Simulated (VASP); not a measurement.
# SrO (R-3m) in VASP: single point with r2SCAN

Aim: the single point of SrO with r2SCAN.

All numbers are computed with VASP 6.6.1; they aren't measurements. Logs are shortened: lines on timing, memory, paths and dates and some standing lists are left out, and cuts for length are marked.

### 1 The cell of the first run

Symmetry: R-3m, No. 166, trigonal system. The conventional cell has a = 3.758 Å, b = 3.758 Å, c = 8.753 Å, α = 90.00°, β = 90.00°, γ = 120.00°. Sr (site symmetry -3m) has 6 O at 2.61 Å within 3.4 Å. O (site symmetry -3m) has 6 Sr at 2.61 Å within 3.4 Å.

### 2 Single point, r2SCAN, non-collinear spin, zero start, spin-orbit coupling (epitaxial 111 strain +3.0%)

POSCAR reads:

```
SrO
1.0
   -0.0869525121      2.5703365835      2.5703365835
    2.5703365835     -0.0869525121      2.5703365835
    2.5703365835      2.5703365835     -0.0869525121
Sr O
1 1
Direct
    0.0000000000      0.0000000000      0.0000000000
    0.5000000000      0.5000000000      0.5000000000
```

INCAR.step1 reads:

```
SYSTEM = SrO
PREC = Accurate ; ENCUT = 520
ISMEAR = 0 ; SIGMA = 0.01
LREAL = .FALSE. ; LASPH = .TRUE.
NELM = 150 ; MAGMOM = 0 0 0 0 0 0
LSORBIT = .TRUE. ; GGA_COMPAT = .FALSE.
NBANDS = 28 ; GGA = PE
ALGO = Normal ; EDIFF = 1E-4
LWAVE = .TRUE. ; LCHARG = .FALSE.
```

INCAR.step2 reads:

```
SYSTEM = SrO
PREC = Accurate ; ENCUT = 520
EDIFF = 1E-6 ; ISMEAR = 0
SIGMA = 0.01 ; LREAL = .FALSE.
LASPH = .TRUE. ; NELM = 150
ALGO = Normal ; ISIF = 2
LWAVE = .FALSE. ; LCHARG = .FALSE.
MAGMOM = 0 0 0 0 0 0 ; LORBIT = 11
LSORBIT = .TRUE. ; GGA_COMPAT = .FALSE.
LORBMOM = .TRUE. ; METAGGA = R2SCAN
LMIXTAU = .TRUE. ; NBANDS = 28
ISTART = 1
```

KPOINTS reads:

```
regular mesh
0
G
  8 8 8
  0 0 0
```

Potentials or basis: VASP PAW PBE potentials, release 64 (Sr_sv, O).

The run is started by

```sh
$ cat potpaw_PBE.64/Sr_sv/POTCAR potpaw_PBE.64/O/POTCAR > POTCAR
$ cp INCAR.step1 INCAR
$ mpirun -np 1 vasp_ncl > vasp.out
$ cp INCAR.step2 INCAR
$ mpirun -np 1 vasp_ncl > vasp.out
```

OUTCAR:

```text
SYSTEM = SrO
   PREC = Accurate
   ENCUT = 520
   EDIFF = 1E-6
   ISMEAR = 0
   LREAL = .FALSE.
   LASPH = .TRUE.
   NELM = 150
   ISIF = 2
   LORBIT = 11
   LSORBIT = .TRUE.
   METAGGA = R2SCAN
   ISTART = 1

 ion  position               nearest neighbor table
   1  0.000  0.000  0.000-   2 2.61   2 2.61   2 2.61   2 2.61   2 2.61   2 2.61
   2  0.500  0.500  0.500-   1 2.61   1 2.61   1 2.61   1 2.61   1 2.61   1 2.61

  LATTYP: Found a trigonal (rhomboedric) cell.
 ALAT       =     3.6360446978
 COS(alpha) =     0.4659041739

  Lattice vectors:

 A1 = (  -0.0869525121,   2.5703365835,   2.5703365835)
 A2 = (   2.5703365835,  -0.0869525121,   2.5703365835)
 A3 = (   2.5703365835,   2.5703365835,  -0.0869525121)

Analysis of symmetry for initial positions (statically):
=====================================================================
 Subroutine PRICEL returns:
 Original cell was already a primitive cell.

 Routine SETGRP: Setting up the symmetry group for a
 trigonal (rhombohedral) supercell.

 Subroutine GETGRP returns: Found 12 space group operations
 (whereof 12 operations were pure point group operations)
 out of a pool of 12 trial point group operations.

The static configuration has the point symmetry D_3d.

Analysis of symmetry for dynamics (positions and initial velocities):
=====================================================================
 Subroutine PRICEL returns:
 Original cell was already a primitive cell.

 Routine SETGRP: Setting up the symmetry group for a
 trigonal (rhombohedral) supercell.

 Subroutine GETGRP returns: Found 12 space group operations
 (whereof 12 operations were pure point group operations)
 out of a pool of 12 trial point group operations.

The dynamic configuration has the point symmetry D_3d.

Analysis of structural, dynamic, and magnetic symmetry:
=====================================================================
 Subroutine PRICEL returns:
 Original cell was already a primitive cell.

 Routine SETGRP: Setting up the symmetry group for a
 trigonal (rhombohedral) supercell.

 Subroutine GETGRP returns: Found 12 space group operations
 (whereof 12 operations were pure point group operations)
 out of a pool of 12 trial point group operations.

The overall configuration has the point symmetry D_3d.

 Subroutine INISYM returns: Found 12 space group operations
 (whereof 12 operations are pure point group operations),
 and found     1 'primitive' translations

----------------------------------------------------------------------------------------
[... 923 lines left out ...]
    total drift:                                0.000000      0.000000      0.000000

  FREE ENERGIE OF THE ION-ELECTRON SYSTEM (eV)
  ---------------------------------------------------
  free  energy   TOTEN  =       -27.1078657947 eV

  energy  without entropy=      -27.1078657947  energy(sigma->0) =      -27.10786579

 orbital moment (x)

 # of ion     p       d       tot
 ----------------------------------------
  1        -0.000   0.000  -0.000
  2        -0.000   0.000  -0.000
 ----------------------------------------
           -0.000   0.000  -0.000

 orbital moment (y)

 # of ion     p       d       tot
 ----------------------------------------
  1         0.000  -0.000   0.000
  2         0.000   0.000   0.000
 ----------------------------------------
            0.000  -0.000   0.000

 orbital moment (z)

 # of ion     p       d       tot
 ----------------------------------------
  1         0.000   0.000   0.000
  2        -0.000   0.000  -0.000
 ----------------------------------------
           -0.000   0.000  -0.000

 Spin-Orbit-Coupling matrix elements

 Ion:    1  E_soc:     -0.1628513
 l=   1
     0.0000000    -0.0271193    -0.0271193
    -0.0271193     0.0000000    -0.0271193
    -0.0271193    -0.0271193     0.0000000
 l=   2
     0.0000000    -0.0000013     0.0000000    -0.0000013    -0.0000213
    -0.0000013     0.0000000    -0.0000160    -0.0000013    -0.0000053
     0.0000000    -0.0000160     0.0000000    -0.0000160     0.0000000
    -0.0000013    -0.0000013    -0.0000160     0.0000000    -0.0000053
    -0.0000213    -0.0000053     0.0000000    -0.0000053     0.0000000
 l=   3
     0.0000000     0.0000000     0.0000000     0.0000000     0.0000000     0.0000000     0.0000000
     0.0000000     0.0000000     0.0000000     0.0000000     0.0000000     0.0000000     0.0000000
     0.0000000     0.0000000     0.0000000     0.0000000     0.0000000     0.0000000     0.0000000
     0.0000000     0.0000000     0.0000000     0.0000000     0.0000000     0.0000000     0.0000000
     0.0000000     0.0000000     0.0000000     0.0000000     0.0000000     0.0000000     0.0000000
     0.0000000     0.0000000     0.0000000     0.0000000     0.0000000     0.0000000     0.0000000
     0.0000000     0.0000000     0.0000000     0.0000000     0.0000000     0.0000000     0.0000000

 Ion:    2  E_soc:     -0.0002833
 l=   1
     0.0000000    -0.0000472    -0.0000472
    -0.0000472     0.0000000    -0.0000472
    -0.0000472    -0.0000472     0.0000000
 l=   2
     0.0000000     0.0000000     0.0000000     0.0000000     0.0000000
     0.0000000     0.0000000     0.0000000     0.0000000     0.0000000
     0.0000000     0.0000000     0.0000000     0.0000000     0.0000000
     0.0000000     0.0000000     0.0000000     0.0000000     0.0000000
     0.0000000     0.0000000     0.0000000     0.0000000     0.0000000
 l=   3
     0.0000000     0.0000000     0.0000000     0.0000000     0.0000000     0.0000000     0.0000000
     0.0000000     0.0000000     0.0000000     0.0000000     0.0000000     0.0000000     0.0000000
     0.0000000     0.0000000     0.0000000     0.0000000     0.0000000     0.0000000     0.0000000
     0.0000000     0.0000000     0.0000000     0.0000000     0.0000000     0.0000000     0.0000000
     0.0000000     0.0000000     0.0000000     0.0000000     0.0000000     0.0000000     0.0000000
     0.0000000     0.0000000     0.0000000     0.0000000     0.0000000     0.0000000     0.0000000
     0.0000000     0.0000000     0.0000000     0.0000000     0.0000000     0.0000000     0.0000000

 total charge

# of ion       s       p       d       tot
------------------------------------------
    1        2.012   5.909   0.220   8.140
    2        1.553   3.431   0.000   4.984
--------------------------------------------------
tot          3.565   9.339   0.220  13.124

 magnetization (x)

# of ion       s       p       d       tot
------------------------------------------
    1       -0.000  -0.000   0.000  -0.000
    2        0.000   0.000   0.000   0.000
--------------------------------------------------
tot         -0.000  -0.000   0.000  -0.000

 magnetization (y)

# of ion       s       p       d       tot
------------------------------------------
    1        0.000   0.000   0.000   0.000
    2        0.000   0.000   0.000   0.000
--------------------------------------------------
tot          0.000   0.000   0.000   0.000

 magnetization (z)

# of ion       s       p       d       tot
------------------------------------------
    1        0.000   0.000   0.000   0.000
    2        0.000   0.000   0.000   0.000
--------------------------------------------------
tot          0.000   0.000   0.000   0.000
```

Run time: 6.8 min. Hardware: 1 thread of Intel Xeon 6975P-C (Granite Rapids), shared host; peak memory 0.34 GiB.

Results:

| Property | Result |
| --- | --- |
| Free energy | -27.1079 eV |
| Pressure | -3.0 GPa |
| Net moment | 0.00 μB per cell |
| Valence electrons inside the program's atomic spheres | Sr 8.14; O 4.98 |

Moments on the atoms (μB; x, y, z):
```
Sr  0.00 0.00 0.00
O   0.00 0.00 0.00
```

Caveat: the cell differs from its parent crystal (epitaxial 111 strain +3.0%); the PAW data sets were made with another functional, which shifts forces and pressure a little.
